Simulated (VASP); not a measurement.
# SnGeH2 in VASP: single point with HSE06

Aim: the single point of SnGeH2 with HSE06.

All numbers are computed with VASP 6.6.1; they aren't measurements. Logs are shortened: lines on timing, memory, paths and dates and some standing lists are left out, and cuts for length are marked.

### 1 The cell of the first run

The cell holds a slab with vacuum, 4 atoms: a = 4.340 Å, b = 4.340 Å, c = 31.866 Å, α = 90.00°, β = 90.00°, γ = 120.00°.

### 2 Single point, HSE06

POSCAR reads:

```
SnGeH2
1.0
    4.3404104443      0.0000000000      0.0000000000
   -2.1702052222      3.7589057076      0.0000000000
    0.0000000000      0.0000000000     31.8662666640
Ge Sn H
1 1 2
Direct
    0.3333333333      0.6666666667      0.3260288939
    0.6666666667      0.3333333333      0.3015786133
    0.3333333333      0.6666666667      0.3742424401
    0.6666666667      0.3333333333      0.2475747317
```

INCAR.step1 reads:

```
SYSTEM = SnGeH2
ALGO = Normal
DIPOL = 0.5 0.5 0.312
EDIFF = 1E-5
ENCUT = 410
GGA = PE
GGA_COMPAT = .False.
IDIPOL = 3
ISIF = 2
ISMEAR = 0
LASPH = .True.
LDIPOL = .True.
LREAL = .False.
LWAVE = .True.
NBANDS = 23
NELM = 120
NELMDL = -8
PREC = Accurate
SIGMA = 0.01
```

INCAR.step2 reads:

```
SYSTEM = SnGeH2
ALGO = Normal
DIPOL = 0.5 0.5 0.312
EDIFF = 1E-6
ENCUT = 410
GGA = PE
GGA_COMPAT = .False.
HFSCREEN = 0.2079
IDIPOL = 3
ISIF = 2
ISMEAR = 0
ISTART = 1
LASPH = .True.
LCHARG = .True.
LDIPOL = .True.
LELF = .True.
LHFCALC = .True.
LREAL = .False.
LVACPOTAV = .True.
LVHAR = .True.
LWAVE = .False.
NBANDS = 23
NELM = 120
PREC = Accurate
PRECFOCK = Normal
SIGMA = 0.01
```

KPOINTS reads:

```
k-points
0
Gamma
  6 6 1
  0 0 0
```

Potentials or basis: VASP PAW PBE potentials, release 64 (Ge_d, Sn_d, H).

On the command line:

```console
> cat potpaw_PBE.64/Ge_d/POTCAR potpaw_PBE.64/Sn_d/POTCAR potpaw_PBE.64/H/POTCAR > POTCAR
> cp INCAR.step1 INCAR
> mpirun -np 1 vasp_std > vasp.out
> cp INCAR.step2 INCAR
> mpirun -np 1 vasp_std > vasp.out
```

OUTCAR:

```text
SYSTEM = SnGeH2
   EDIFF = 1E-6
   ENCUT = 410
   GGA = PE
   HFSCREEN = 0.2079
   ISIF = 2
   ISMEAR = 0
   ISTART = 1
   LASPH = .True.
   LHFCALC = .True.
   LREAL = .False.
   NELM = 120
   PREC = Accurate
   PRECFOCK = Normal

 ion  position               nearest neighbor table
   1  0.333  0.667  0.326-   3 1.54   2 2.62   2 2.62   2 2.62
   2  0.667  0.333  0.302-   4 1.72   1 2.62   1 2.62   1 2.62
   3  0.333  0.667  0.374-   1 1.54
   4  0.667  0.333  0.248-   2 1.72

  LATTYP: Found a hexagonal cell.
 ALAT       =     4.3404104443
 C/A-ratio  =     7.3417634284

  Lattice vectors:

 A1 = (   4.3404104443,   0.0000000000,   0.0000000000)
 A2 = (  -2.1702052222,   3.7589057076,   0.0000000000)
 A3 = (   0.0000000000,   0.0000000000,  31.8662666640)

Analysis of symmetry for initial positions (statically):
=====================================================================
 Subroutine PRICEL returns:
 Original cell was already a primitive cell.

 Routine SETGRP: Setting up the symmetry group for a
 hexagonal supercell.

 Subroutine GETGRP returns: Found  6 space group operations
 (whereof  6 operations were pure point group operations)
 out of a pool of 24 trial point group operations.

The static configuration has the point symmetry C_3v.

Analysis of symmetry for dynamics (positions and initial velocities):
=====================================================================
 Subroutine PRICEL returns:
 Original cell was already a primitive cell.

 Routine SETGRP: Setting up the symmetry group for a
 hexagonal supercell.

 Subroutine GETGRP returns: Found  6 space group operations
 (whereof  6 operations were pure point group operations)
 out of a pool of 24 trial point group operations.

The dynamic configuration has the point symmetry C_3v.

 Subroutine INISYM returns: Found  6 space group operations
 (whereof  6 operations are pure point group operations),
 and found     1 'primitive' translations

----------------------------------------------------------------------------------------

                                     Primitive cell

  volume of cell :     519.9043

  direct lattice vectors                    reciprocal lattice vectors
     4.340410444  0.000000000  0.000000000     0.230392958  0.133017436  0.000000000
    -2.170205222  3.758905708  0.000000000     0.000000000  0.266034872  0.000000000
[... 85 lines left out ...]
   EFERMI =   0.00;   METHOD = LEGACY
   ISMEAR =     0;   SIGMA  =   0.01  broadening in eV -4-tet -1-fermi 0-gaus
   EFERMI_NEDOS =   21; number of points for ismear=-14 and -15
   IALGO  =     38    algorithm
   IMIX   =      1    mixing-type and parameters
     AMIX     =   0.40;   BMIX     =  1.00
     AMIX_MAG =   1.60;   BMIX_MAG =  1.00
  volume/ion in A,a.u.               =     129.98       877.12
  Fermi-wavevector in a.u.,A,eV,Ry     =   0.632617  1.195473  5.445108  0.400204
  Thomas-Fermi vector in A             =   1.695994
   LORBIT       =      0    0 simple, 1 ext, 2 COOP (PROOUT), +10 PAW based schemes
   GGA     = PE    functional components
   LHFCALC =     T    Hartree Fock is set to
   PRECFOCK=normal    Normal, Fast or Accurate (Low or Medium for compatibility)
   ENCUT4O =  -1.0   cutoff for four orbital integrals eV
   NKREDX  =     1    reduce k-point grid by
   NKREDY  =     1    reduce k-point grid by
   NKREDZ  =     1    reduce k-point grid by
   AEXX    =    0.2500 exact exchange contribution
   HFSCREEN=    0.2079 screening length (either q_TF or 0.3 A-1)
   HFSCREENC=   0.2079 screening length for correlation (either q_TF or 0.3 A-1)
   ENCUTFOCK=  -1.0 apply spherical cutoff to Coloumb kernel
   IVDW    =     0    specifies the selected vdW correction
   LEPSILON=     F    determine dielectric tensor
   LRPA    =     F    only Hartree local field effects (RPA)
 non-spin polarized calculation
 Gauss-broadening in eV      SIGMA  =   0.01
  energy-cutoff  :      410.00
  volume of cell :      519.90
 maximum number of plane-waves:      9873
 NGX is ok and might be reduce to    30
  NGX = 24; NGY = 24; NGZ =162

 number of electron      29.9999994 magnetization

 dipolmoment           0.000000      0.000000     -0.017737 electrons x Angstroem

 Free energy of the ion-electron system (eV)
  ---------------------------------------------------
  ext. energy  EPLUGINS =         0.00000000
  ---------------------------------------------------
  free energy    TOTEN  =       -17.03484387 eV

  energy without entropy =      -17.03484387  energy(sigma->0) =      -17.03484387

 E-fermi :  -4.0963     XC(G=0):  -1.4014

 val. band max:       -4.1434240023   @ k =   0.0000   0.0000   0.0000
 cond. band min:      -2.7175944377   @ k =   0.0000   0.0000   0.0000
 fundamental gap:      1.4258295646
 Fermi energy:        -4.0962874614

 k-point     1 :       0.0000    0.0000    0.0000
  band No.  band energies     occupation
      1     -31.1546      2.00000
      2     -31.1546      2.00000
      3     -31.1433      2.00000
      4     -31.0983      2.00000
      5     -31.0983      2.00000
      6     -27.0464      2.00000
[... 171 lines left out ...]
     22       3.7522      0.00000
     23       3.8847      0.00000

------------------------ aborting loop because EDIFF is reached ----------------------------------------

 vacuum level on the upper side and lower side of the slab       (xc-potential included)        -0.240        -0.051

  FORCE on cell =-STRESS in cart. coord.  units (eV):
  Direction    XX          YY          ZZ          XY          YZ          ZX
  --------------------------------------------------------------------------------------
  -------------------------------------------------------------------------------------
  Total       -0.0648231     -0.0648231     -0.1064368      0.0000000      0.0000000      0.0000000
  in kB       -0.1997639     -0.1997639     -0.3280040      0.0000000      0.0000000      0.0000000
  external PRESSURE =      -0.2425106 kB  Pullay stress =       0.0000000 kB

 VOLUME and BASIS-vectors are now :
 -----------------------------------------------------------------------------
  energy-cutoff  :      410.00
  volume of cell :      519.90
      direct lattice vectors                 reciprocal lattice vectors
     4.340410444  0.000000000  0.000000000     0.230392958  0.133017436  0.000000000
    -2.170205222  3.758905708  0.000000000     0.000000000  0.266034872  0.000000000
     0.000000000  0.000000000 31.866266664     0.000000000  0.000000000  0.031381147

 POSITION                                       TOTAL-FORCE (eV/Angst)
 -----------------------------------------------------------------------------------
     -0.00000      2.50594     10.38932         0.000000      0.000000     -0.010582
      2.17021      1.25297      9.61018        -0.000000     -0.000000     -0.060034
     -0.00000      2.50594     11.92571         0.000000      0.000000      0.035412
      2.17021      1.25297      7.88928         0.000000      0.000000      0.035205
 -----------------------------------------------------------------------------------
    total drift:                               -0.000000     -0.000000      0.001969

  FREE ENERGIE OF THE ION-ELECTRON SYSTEM (eV)
  ---------------------------------------------------
  free  energy   TOTEN  =       -17.0348438708 eV

  energy  without entropy=      -17.0348438708  energy(sigma->0) =      -17.03484387

 vacuum level on the upper side and lower side of the slab         1.022         1.219
```

OUTCAR.step1:

```text
SYSTEM = SnGeH2
   EDIFF = 1E-5
   ENCUT = 410
   GGA = PE
   ISIF = 2
   ISMEAR = 0
   LASPH = .True.
   LREAL = .False.
   NELM = 120
   NELMDL = -8
[... 397 lines left out ...]
     -0.00000      2.50594     11.92571         0.000000     -0.000000      0.226696
      2.17021      1.25297      7.88928        -0.000000     -0.000000     -0.154944
 -----------------------------------------------------------------------------------
    total drift:                               -0.000000     -0.000000      0.002726

  FREE ENERGIE OF THE ION-ELECTRON SYSTEM (eV)
  ---------------------------------------------------
  free  energy   TOTEN  =       -14.4298406253 eV

  energy  without entropy=      -14.4298406253  energy(sigma->0) =      -14.42984063

 vacuum level on the upper side and lower side of the slab         1.016         1.209
```

OSZICAR.step1:

```text
N       E                     dE             d eps       ncg     rms          rms(c)
DAV:   1     0.153093173150E+03    0.15309E+03   -0.12622E+04   418   0.911E+02
DAV:   2     0.102420598418E+01   -0.15207E+03   -0.14749E+03   404   0.221E+02
DAV:   3    -0.145920838727E+02   -0.15616E+02   -0.15563E+02   440   0.930E+01
[... 15 lines left out ...]
DAV:  19    -0.144296318846E+02   -0.76484E-04   -0.15472E-06   360   0.106E-02    0.261E-03
DAV:  20    -0.144297799042E+02   -0.14802E-03   -0.43942E-06   309   0.927E-03    0.116E-03
DAV:  21    -0.144298044637E+02   -0.24560E-04   -0.42742E-07   337   0.510E-03    0.741E-04
DAV:  22    -0.144298347070E+02   -0.30243E-04   -0.91754E-07   300   0.349E-03    0.341E-04
DAV:  23    -0.144298406253E+02   -0.59183E-05   -0.10390E-07   311   0.212E-03
   1 F= -.14429841E+02 E0= -.14429841E+02  d E =-.750200E-32
```

It took 76 min on 1 thread of Intel Xeon 8259CL, shared host; peak memory 0.69 GiB.

What came out:

```
Free energy                            : -17.0348 eV
Largest force                          : 0.060 eV/Å
Band gap on the k mesh                 : 1.43 eV
Ionisation potential of the upper face : 5.17 eV
```

Forces in eV/Å, atoms in the order of the input:
```
Ge   0.000  0.000 -0.011
Sn   0.000  0.000 -0.060
H    0.000  0.000  0.035
H    0.000  0.000  0.035
```

Caveat: the PAW data sets were made with another functional, which shifts forces and pressure a little; spin-orbit coupling is left out, which moves the levels of the heavy elements.
